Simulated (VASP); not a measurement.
# MgO in VASP: further runs, part 2 of 2

VASP 6.6.1. Earlier steps stand in the parts before.

## Step 4: Single point, HSE06 (shear xy strain -5.0%)

POSCAR

```
MgO
1.0
   -0.0525541854      2.1021674158      2.1021674158
    2.1021674158     -0.0525541854      2.1021674158
    2.0496132304      2.0496132304      0.0000000000
Mg O
1 1
Direct
    0.0000000000      0.0000000000      0.0000000000
    0.5000000000      0.5000000000      0.5000000000
```

INCAR.step1

```
SYSTEM = MgO
ALGO = Normal
EDIFF = 1E-5
ENCUT = 520
GGA = PE
ISIF = 2
ISMEAR = 0
LASPH = .TRUE.
LCHARG = .FALSE.
LREAL = .FALSE.
LWAVE = .TRUE.
NBANDS = 11
NELM = 60
PREC = Accurate
SIGMA = 0.01
```

INCAR.step2

```
SYSTEM = MgO
ALGO = Normal
EDIFF = 1E-7
ENCUT = 520
GGA = PE
HFSCREEN = 0.2079
ISIF = 2
ISMEAR = 0
ISTART = 1
LASPH = .TRUE.
LCHARG = .FALSE.
LHFCALC = .TRUE.
LREAL = .FALSE.
LWAVE = .FALSE.
NBANDS = 11
NELM = 60
PREC = Accurate
PRECFOCK = Normal
SIGMA = 0.01
```

KPOINTS

```
k-points
0
G
  8 8 8
  0 0 0
```

Potentials or basis: VASP PAW PBE potentials, release 64 (Mg, O).

On the command line:

```console
cat potpaw_PBE.64/Mg/POTCAR potpaw_PBE.64/O/POTCAR > POTCAR
cp INCAR.step1 INCAR
mpirun -np 1 vasp_std > vasp.out
cp INCAR.step2 INCAR
mpirun -np 1 vasp_std > vasp.out
```

OUTCAR:

```text
SYSTEM = MgO
   EDIFF = 1E-7
   ENCUT = 520
   GGA = PE
   HFSCREEN = 0.2079
   ISIF = 2
   ISMEAR = 0
   ISTART = 1
   LASPH = .TRUE.
   LHFCALC = .TRUE.
   LREAL = .FALSE.
   NELM = 60
   PREC = Accurate
   PRECFOCK = Normal

 ion  position               nearest neighbor table
   1  0.000  0.000  0.000-   2 2.10   2 2.10   2 2.10   2 2.10   2 2.10   2 2.10
   2  0.500  0.500  0.500-   1 2.10   1 2.10   1 2.10   1 2.10   1 2.10   1 2.10

  LATTYP: Found a body centered orthorhombic cell.
 ALAT       =     2.8985908281
 B/A-ratio  =     1.0512820513
 C/A-ratio  =     1.4504754486

  Lattice vectors:

 A1 = (   0.0525541854,  -2.1021674158,  -2.1021674158)
 A2 = (  -0.0525541854,   2.1021674158,  -2.1021674158)
 A3 = (   2.1021674158,  -0.0525541854,   2.1021674158)

Analysis of symmetry for initial positions (statically):
=====================================================================
 Subroutine PRICEL returns:
 Original cell was already a primitive cell.

 Routine SETGRP: Setting up the symmetry group for a
 body centered orthorhombic supercell.

 Subroutine GETGRP returns: Found  8 space group operations
 (whereof  8 operations were pure point group operations)
[... 185 lines left out ...]
      4       2.1862      2.00000
      5       8.4613      0.00000
      6      19.0432      0.00000
      7      19.8156      0.00000
      8      20.5482      0.00000
      9      23.6799      0.00000
     10      25.6686      0.00000
     11      25.7127      0.00000
[... 309 lines left out ...]
 k-point    24 :       0.2500    0.0000    0.1250
  band No.  band energies     occupation
      1     -16.3013      2.00000
      2      -0.4482      2.00000
      3       1.4357      2.00000
      4       1.5911      2.00000
      5      11.1064      0.00000
      6      16.0947      0.00000
      7      20.7506      0.00000
      8      21.0286      0.00000
      9      22.3145      0.00000
     10      26.1341      0.00000
     11      28.7008      0.00000

 [... further k-points ...]

------------------------ aborting loop because EDIFF is reached ----------------------------------------

  FORCE on cell =-STRESS in cart. coord.  units (eV):
  Direction    XX          YY          ZZ          XY          YZ          ZX
  --------------------------------------------------------------------------------------
  -------------------------------------------------------------------------------------
  Total       -0.0392755     -0.0392755     -0.1034102      0.9050867      0.0000000      0.0000000
  in kB       -3.3890032     -3.3890032     -8.9230548     78.0980898      0.0000000      0.0000000
  external PRESSURE =      -5.2336871 kB  Pullay stress =       0.0000000 kB

 VOLUME and BASIS-vectors are now :
 -----------------------------------------------------------------------------
  energy-cutoff  :      520.00
  volume of cell :       18.57
      direct lattice vectors                 reciprocal lattice vectors
    -0.052554185  2.102167416  2.102167416    -0.232048539  0.232048539  0.237849753
     2.102167416 -0.052554185  2.102167416     0.232048539 -0.232048539  0.237849753
     2.049613230  2.049613230  0.000000000     0.243948464  0.243948464 -0.237849753

 POSITION                                       TOTAL-FORCE (eV/Angst)
 -----------------------------------------------------------------------------------
      0.00000      0.00000      0.00000         0.000000     -0.000000      0.000000
      2.04961      2.04961      2.10217        -0.000000      0.000000      0.000000
 -----------------------------------------------------------------------------------
    total drift:                                0.000221     -0.000220      0.000741

  FREE ENERGIE OF THE ION-ELECTRON SYSTEM (eV)
  ---------------------------------------------------
  free  energy   TOTEN  =       -14.1876811349 eV

  energy  without entropy=      -14.1876811349  energy(sigma->0) =      -14.18768113
```

OUTCAR.step1:

```text
SYSTEM = MgO
   EDIFF = 1E-5
   ENCUT = 520
   GGA = PE
   ISIF = 2
   ISMEAR = 0
[... 561 lines left out ...]
      0.00000      0.00000      0.00000         0.000000     -0.000000      0.000000
      2.04961      2.04961      2.10217        -0.000000      0.000000     -0.000000
 -----------------------------------------------------------------------------------
    total drift:                               -0.000000     -0.000000      0.000000

  FREE ENERGIE OF THE ION-ELECTRON SYSTEM (eV)
  ---------------------------------------------------
  free  energy   TOTEN  =       -11.8806864203 eV

  energy  without entropy=      -11.8806864203  energy(sigma->0) =      -11.88068642
```

Run time: 79 min. Hardware: 1 thread of AMD EPYC 9R45 (Zen 5), shared host; peak memory 0.25 GiB.

What came out:

- Free energy: -14.1877 eV
- Pressure: -0.5 GPa
- Band gap on the k mesh: 6.28 eV

Levels at points of the mesh, in eV from the valence-band top:
| k point | band 2 | band 3 | band 4 | band 5 | band 6 | band 7 |
| --- | --- | --- | --- | --- | --- | --- |
| (0.00, 0.00, 0.00) | -0.37 | -0.20 | 0.00 | 6.28 | 16.86 | 17.63 |
| (0.50, 0.00, 0.00) | -5.24 | -0.90 | -0.69 | 9.68 | 14.44 | 18.32 |
| (0.50, 0.50, 0.00) | -4.61 | -1.97 | -1.35 | 10.39 | 12.02 | 15.22 |
| (0.00, 0.00, 0.50) | -5.07 | -1.11 | -0.93 | 9.32 | 15.00 | 17.59 |
| (0.50, 0.00, 0.50) | -4.60 | -1.67 | -1.67 | 10.66 | 11.71 | 15.17 |

Caveat: the cell differs from its parent crystal (shear xy strain -5.0%); the PAW data sets were made with another functional, which shifts forces and pressure a little.

## Step 5: The runs side by side

```csv
level,potentials or basis,cell,k mesh,cutoff (eV),grid for exact exchange (PRECFOCK),share of exact exchange,screening parameter,gap on the mesh (eV),pressure (GPa)
r2SCAN,"VASP PAW PBE potentials, release 64 (Mg_sv, O)","a = 2.973, b = 3.010, c = 3.010 Å, angles 59.2, 60.4, 60.4°, 2 atoms",10 × 10 × 10,920,-,-,-,5.42,-3.2
HSE06,"VASP PAW PBE potentials, release 64 (Mg, O)","a = 3.003 Å, angles 59.3°, 2 atoms",8 × 8 × 8,520,Normal,0.25,0.2079 1/Å,6.30,-3.1
HSE06,"VASP PAW PBE potentials, release 64 (Mg, O)","a = 2.973, b = 2.973, c = 2.899 Å, angles 60.8, 60.8, 61.7°, 2 atoms",8 × 8 × 8,520,Normal,0.25,0.2079 1/Å,6.28,-0.5
```

Alike in all rows: task single point; no spin polarisation; smearing gaussian 0.01 eV.

Caveats: the PAW data sets were made with another functional, which shifts forces and pressure a little; the cell stands under tension (at least some runs).

Absolute energies hang on the potentials; compare differences alone.
